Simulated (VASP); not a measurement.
# AgBr (Fm-3m) in VASP: single point with HSE06

Aim: the single point of AgBr with HSE06.

All numbers are computed with VASP 6.6.1; they aren't measurements. Logs are shortened: lines on timing, memory, paths and dates and some standing lists are left out, and cuts for length are marked.

## (1) The cell of the first run

The structure is cubic, space group Fm-3m (No. 225). Conventional cell: a = 5.720 Å, b = 5.720 Å, c = 5.720 Å, α = 90.00°, β = 90.00°, γ = 90.00°. Within 3.8 Å of Ag (site symmetry m-3m) lie 6 Br at 2.86 Å. Br (site symmetry m-3m) has 6 Ag at 2.86 Å within 3.8 Å.

## (2) Single point, HSE06

POSCAR

```
AgBr
1.0
    0.0000000000      2.8598310000      2.8598310000
    2.8598310000      0.0000000000      2.8598310000
    2.8598310000      2.8598310000      0.0000000000
Ag Br
1 1
Direct
    0.0000000000      0.0000000000      0.0000000000
    0.5000000000      0.5000000000      0.5000000000
```

INCAR.step1

```
SYSTEM = AgBr
ALGO = Normal
EDIFF = 1E-5
ENCUT = 400
GGA = PE
GGA_COMPAT = .FALSE.
ISIF = 2
ISMEAR = -1
LASPH = .TRUE.
LCHARG = .FALSE.
LREAL = .FALSE.
LWAVE = .TRUE.
NBANDS = 16
NELM = 120
PREC = Accurate
SIGMA = 0.1
```

INCAR.step2

```
SYSTEM = AgBr
ALGO = Normal
EDIFF = 1E-6
ENCUT = 400
GGA = PE
GGA_COMPAT = .FALSE.
HFSCREEN = 0.2079
ISIF = 2
ISMEAR = -1
ISTART = 1
LASPH = .TRUE.
LCHARG = .FALSE.
LHFCALC = .TRUE.
LREAL = .FALSE.
LWAVE = .FALSE.
NBANDS = 16
NELM = 120
PREC = Accurate
PRECFOCK = Normal
SIGMA = 0.1
```

KPOINTS

```
k-points
0
G
  3 3 3
  0 0 0
```

Potentials or basis: VASP PAW PBE potentials, release 64 (Ag, Br).

On the command line:

```bash
> cat potpaw_PBE.64/Ag/POTCAR potpaw_PBE.64/Br/POTCAR > POTCAR
> cp INCAR.step1 INCAR
> mpirun -np 1 vasp_std > vasp.out
> cp INCAR.step2 INCAR
> mpirun -np 1 vasp_std > vasp.out
```

OUTCAR:

```text
SYSTEM = AgBr
   EDIFF = 1E-6
   ENCUT = 400
   GGA = PE
   HFSCREEN = 0.2079
   ISIF = 2
   ISMEAR = -1
   ISTART = 1
   LASPH = .TRUE.
   LHFCALC = .TRUE.
   LREAL = .FALSE.
   NELM = 120
   PREC = Accurate
   PRECFOCK = Normal

 ion  position               nearest neighbor table
   1  0.000  0.000  0.000-   2 2.86   2 2.86   2 2.86   2 2.86   2 2.86   2 2.86
   2  0.500  0.500  0.500-   1 2.86   1 2.86   1 2.86   1 2.86   1 2.86   1 2.86

  LATTYP: Found a face centered cubic cell.
 ALAT       =     5.7196620000

  Lattice vectors:

 A1 = (   0.0000000000,   2.8598310000,   2.8598310000)
 A2 = (   2.8598310000,   0.0000000000,   2.8598310000)
 A3 = (   2.8598310000,   2.8598310000,   0.0000000000)

Analysis of symmetry for initial positions (statically):
=====================================================================
 Subroutine PRICEL returns:
 Original cell was already a primitive cell.

 Routine SETGRP: Setting up the symmetry group for a
 face centered cubic supercell.

 Subroutine GETGRP returns: Found 48 space group operations
 (whereof 48 operations were pure point group operations)
 out of a pool of 48 trial point group operations.

The static configuration has the point symmetry O_h .

Analysis of symmetry for dynamics (positions and initial velocities):
=====================================================================
 Subroutine PRICEL returns:
 Original cell was already a primitive cell.

 Routine SETGRP: Setting up the symmetry group for a
 face centered cubic supercell.

 Subroutine GETGRP returns: Found 48 space group operations
 (whereof 48 operations were pure point group operations)
 out of a pool of 48 trial point group operations.

The dynamic configuration has the point symmetry O_h .

 Subroutine INISYM returns: Found 48 space group operations
 (whereof 48 operations are pure point group operations),
 and found     1 'primitive' translations

----------------------------------------------------------------------------------------

                                     Primitive cell

  volume of cell :      46.7790

  direct lattice vectors                    reciprocal lattice vectors
     0.000000000  2.859831000  2.859831000    -0.174835506  0.174835506  0.174835506
     2.859831000  0.000000000  2.859831000     0.174835506 -0.174835506  0.174835506
     2.859831000  2.859831000  0.000000000     0.174835506  0.174835506 -0.174835506

  length of vectors
     4.044411786  4.044411786  4.044411786     0.302823979  0.302823979  0.302823979

  position of ions in fractional coordinates (direct lattice)
     0.000000000  0.000000000  0.000000000
     0.500000000  0.500000000  0.500000000

  ion indices of the primitive-cell ions
   primitive index   ion index
                 1           1
                 2           2

----------------------------------------------------------------------------------------

 KPOINTS: k-points

Automatic generation of k-mesh.
 Grid dimensions read from file:
 generate k-points for:    3    3    3

 Generating k-lattice:

  Cartesian coordinates                     Fractional coordinates (reciprocal lattice)
    -0.058278502  0.058278502  0.058278502     0.333333333  0.000000000  0.000000000
     0.058278502 -0.058278502  0.058278502     0.000000000  0.333333333  0.000000000
     0.058278502  0.058278502 -0.058278502     0.000000000  0.000000000  0.333333333

  Length of vectors
     0.100941326  0.100941326  0.100941326

  Shift w.r.t. Gamma in fractional coordinates (k-lattice)
     0.000000000  0.000000000  0.000000000

 Subroutine IBZKPT returns following result:
 ===========================================

 Found      4 irreducible k-points:

 Following reciprocal coordinates:
            Coordinates               Weight
  0.000000  0.000000  0.000000      1.000000
  0.333333  0.000000  0.000000      8.000000
  0.333333  0.333333  0.000000      6.000000
 -0.333333  0.333333  0.000000     12.000000
   k-points           NKPTS =      4   k-points in BZ     NKDIM =     27   number of bands    NBANDS=     16
   number of dos      NEDOS =    301   number of ions     NIONS =      2
   total plane-waves  NPLWV =  21952
   dimension x,y,z NGX =    28 NGY =   28 NGZ =   28
   dimension x,y,z NGXF=    56 NGYF=   56 NGZF=   56
   ions per type =               1   1
   NGX,Y,Z   is equivalent  to a cutoff of  11.51, 11.51, 11.51 a.u.
   NGXF,Y,Z  is equivalent  to a cutoff of  23.02, 23.02, 23.02 a.u.
 SYSTEM =  AgBr
   PREC   = accura    normal or accurate (medium, high low for compatibility)
   ISTART =      1    job   : 0-new  1-cont  2-samecut
   ICHARG =      0    charge: 1-file 2-atom 10-const
   ISPIN  =      1    spin polarized calculation?
   LNONCOLLINEAR =      F non collinear calculations
   LSORBIT =      F    spin-orbit coupling
   LASPH  =      T    aspherical Exc in radial PAW
   ENCUT  =  400.0 eV  29.40 Ry    5.42 a.u.   6.60  6.60  6.60*2*pi/ulx,y,z
   NELM   =    120;   NELMIN=  2; NELMDL=  0     # of ELM steps
   EDIFF  = 0.1E-05   stopping-criterion for ELM
   LREAL  =      F    real-space projection
   EDIFFG = 0.1E-04   stopping-criterion for IOM
   NSW    =      0    number of steps for IOM
   IBRION =     -1    ionic relax: 0-MD 1-quasi-New 2-CG
   NFREE  =      0    steps in history (QN), initial steepest desc. (CG)
   ISIF   =      2    stress and relaxation
   ISYM   =      3    0-nonsym 1-usesym 2-fastsym
   POTIM  = 0.5000    time-step for ionic-motion
   TEBEG  =    0.0;   TEEND  =   0.0 temperature during run
   PSTRESS=    0.0 pullay stress
   NELECT =      18.0000    total number of electrons
   NUPDOWN=      -1.0000    fix difference up-down
   EMIN   =  10.00;   EMAX   =-10.00  energy-range for DOS
   EFERMI =   0.00;   METHOD = LEGACY
   ISMEAR =    -1;   SIGMA  =   0.10  broadening in eV -4-tet -1-fermi 0-gaus
   EFERMI_NEDOS =   21; number of points for ismear=-14 and -15
   IALGO  =     38    algorithm
   IMIX   =      1    mixing-type and parameters
     AMIX     =   0.40;   BMIX     =  1.00
     AMIX_MAG =   1.60;   BMIX_MAG =  1.00
  volume/ion in A,a.u.               =      23.39       157.84
  Fermi-wavevector in a.u.,A,eV,Ry     =   1.190735  2.250164 19.291034  1.417851
  Thomas-Fermi vector in A             =   2.326813
   LORBIT       =      0    0 simple, 1 ext, 2 COOP (PROOUT), +10 PAW based schemes
   GGA     = PE    functional components
   LHFCALC =     T    Hartree Fock is set to
   PRECFOCK=normal    Normal, Fast or Accurate (Low or Medium for compatibility)
   ENCUT4O =  -1.0   cutoff for four orbital integrals eV
   NKREDX  =     1    reduce k-point grid by
   NKREDY  =     1    reduce k-point grid by
   NKREDZ  =     1    reduce k-point grid by
   AEXX    =    0.2500 exact exchange contribution
   HFSCREEN=    0.2079 screening length (either q_TF or 0.3 A-1)
   HFSCREENC=   0.2079 screening length for correlation (either q_TF or 0.3 A-1)
   ENCUTFOCK=  -1.0 apply spherical cutoff to Coloumb kernel
   IVDW    =     0    specifies the selected vdW correction
   LEPSILON=     F    determine dielectric tensor
   LRPA    =     F    only Hartree local field effects (RPA)
 non-spin polarized calculation
  energy-cutoff  :      400.00
  volume of cell :       46.78
 maximum number of plane-waves:       869
 NGX is ok and might be reduce to    28

 number of electron      18.0000002 magnetization

 Free energy of the ion-electron system (eV)
  ---------------------------------------------------
  ext. energy  EPLUGINS =         0.00000000
  ---------------------------------------------------
  free energy    TOTEN  =        -5.99974029 eV

  energy without entropy =       -5.99973599  energy(sigma->0) =       -5.99973814

 E-fermi :   3.8224     XC(G=0):  -8.1722

 val. band max:        2.4717200155   @ k =   0.3333   0.0000   0.0000
 cond. band min:       4.8944791968   @ k =   0.0000   0.0000   0.0000
 fundamental gap:      2.4227591813
 Fermi energy:         3.8223590826

 k-point     1 :       0.0000    0.0000    0.0000
  band No.  band energies     occupation
      1     -13.2867      2.00000
      2      -0.5753      2.00000
      3      -0.5753      2.00000
      4      -0.5366      2.00000
      5      -0.5366      2.00000
      6      -0.5366      2.00000
[... 8 lines left out ...]
     15      16.4984      0.00000
     16      16.4984      0.00000

 k-point     2 :       0.3333    0.0000    0.0000
  band No.  band energies     occupation
      1     -12.9086      2.00000
      2      -2.1474      2.00000
      3      -1.6422      2.00000
      4      -1.6422      2.00000
      5      -0.3085      2.00000
      6      -0.3085      2.00000
[... 8 lines left out ...]
     15      16.4475      0.00000
     16      16.4475      0.00000

 k-point     3 :       0.3333    0.3333    0.0000
  band No.  band energies     occupation
      1     -12.8576      2.00000
      2      -2.0730      2.00000
      3      -0.7381      2.00000
      4      -0.5483      2.00000
      5      -0.5483      2.00000
      6      -0.4541      2.00000
[... 8 lines left out ...]
     15      18.7328      0.00000
     16      20.4322      0.00000

 k-point     4 :      -0.3333    0.3333    0.0000
  band No.  band energies     occupation
      1     -12.7192      2.00000
      2      -2.0221      2.00000
      3      -1.6320      2.00000
      4      -1.4453      2.00000
      5      -0.2932      2.00000
      6      -0.2094      2.00000
[... 8 lines left out ...]
     15      16.6975      0.00000
     16      20.4250      0.00000

------------------------ aborting loop because EDIFF is reached ----------------------------------------

  FORCE on cell =-STRESS in cart. coord.  units (eV):
  Direction    XX          YY          ZZ          XY          YZ          ZX
  --------------------------------------------------------------------------------------
  -------------------------------------------------------------------------------------
  Total        0.8755921      0.8755921      0.8755921      0.0000000     -0.0000000      0.0000000
  in kB       29.9889542     29.9889542     29.9889542      0.0000000     -0.0000000      0.0000000
  external PRESSURE =      29.9889542 kB  Pullay stress =       0.0000000 kB

 VOLUME and BASIS-vectors are now :
 -----------------------------------------------------------------------------
  energy-cutoff  :      400.00
  volume of cell :       46.78
      direct lattice vectors                 reciprocal lattice vectors
     0.000000000  2.859831000  2.859831000    -0.174835506  0.174835506  0.174835506
     2.859831000  0.000000000  2.859831000     0.174835506 -0.174835506  0.174835506
     2.859831000  2.859831000  0.000000000     0.174835506  0.174835506 -0.174835506

 POSITION                                       TOTAL-FORCE (eV/Angst)
 -----------------------------------------------------------------------------------
      0.00000      0.00000      0.00000        -0.000000     -0.000000      0.000000
      2.85983      2.85983      2.85983         0.000000      0.000000     -0.000000
 -----------------------------------------------------------------------------------
    total drift:                                0.000467      0.000270      0.000271

  FREE ENERGIE OF THE ION-ELECTRON SYSTEM (eV)
  ---------------------------------------------------
  free  energy   TOTEN  =        -5.9997402857 eV

  energy  without entropy=       -5.9997359892  energy(sigma->0) =       -5.99973814
```

Run time: 1.7 min. Hardware: 1 thread of AMD EPYC 7R43 (Zen 3), shared host; peak memory 0.22 GiB.

Results:

| Quantity | Value |
| --- | --- |
| Free energy | -5.9997 eV |
| Pressure | 3.0 GPa |
| Band gap on the k mesh | 2.42 eV (least direct gap 3.91 eV) |

Levels at points of the mesh, in eV from the valence-band top:
```tsv
k point	band 7	band 8	band 9	band 10	band 11	band 12
(0.00, 0.00, 0.00)	-1.49	-1.49	-1.49	2.42	11.69	11.69
```

Caveat: the k points lie up to 0.63 Å⁻¹ apart; the PAW data sets were made with another functional, which shifts forces and pressure a little; an odd mesh through Γ misses points on the zone boundary, where band edges can lie.
